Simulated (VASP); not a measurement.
Here is a VASP 6.6.1 calculation.

Contents of INCAR:

```
SYSTEM = WSeS
  PREC = Accurate
  ENCUT = 400
  EDIFF = 1E-6
  ISMEAR = 0
  SIGMA = 0.04
  LREAL = .False.
  LASPH = .True.
  NELM = 120
  ALGO = Normal
  ISIF = 2
  LWAVE = .False.
  LCHARG = .False.
  LDIPOL = .True.
  IDIPOL = 3
  DIPOL = 0.5 0.5 0.620
  GGA = PS
  IVDW = 12
  NBANDS = 20
  GGA_COMPAT = .False.
  NELMDL = -8
```

The input KPOINTS:

```
Automatic mesh
0
Gamma
  12 12 1
  0 0 0
```

Contents of POSCAR:

```
WSeS
1.0
    3.1238468293      0.0000000000      0.0000000000
   -1.5619234146      2.7053307117      0.0000000000
    0.0000000000      0.0000000000     24.5400000000
S W Se
1 1 1
Direct
    0.0000000000      0.0000000000      0.5544125776
    0.3333333333      0.6666666667      0.6178291850
    0.0000000000      0.0000000000      0.6885585289
```

Potentials or basis: VASP PAW PBE potentials, release 64 (S, W_sv, Se).

Run with:

```sh
$ cat potpaw_PBE.64/S/POTCAR potpaw_PBE.64/W_sv/POTCAR potpaw_PBE.64/Se/POTCAR > POTCAR
$ mpirun -np 1 vasp_std > vasp.out
```

(1) Predict the largest force.

(2) Predict the dispersion energy per atom.

(3) Predict the band gap on the k mesh.

Answers

(1) 0.136 eV/Å.

(2) -0.282 eV.

(3) 1.70 eV (least direct gap 2.22 eV).

Caveat: the PAW data sets were made with another functional, which shifts forces and pressure a little; spin-orbit coupling is left out, which moves the levels of the heavy elements.

Time and hardware: the PBEsol+D3(BJ) single point behind this (3 atoms in its input) took 3 min (wall time) on one MPI rank of Intel Xeon 8259CL. The host was shared with other jobs, which can slow a run.
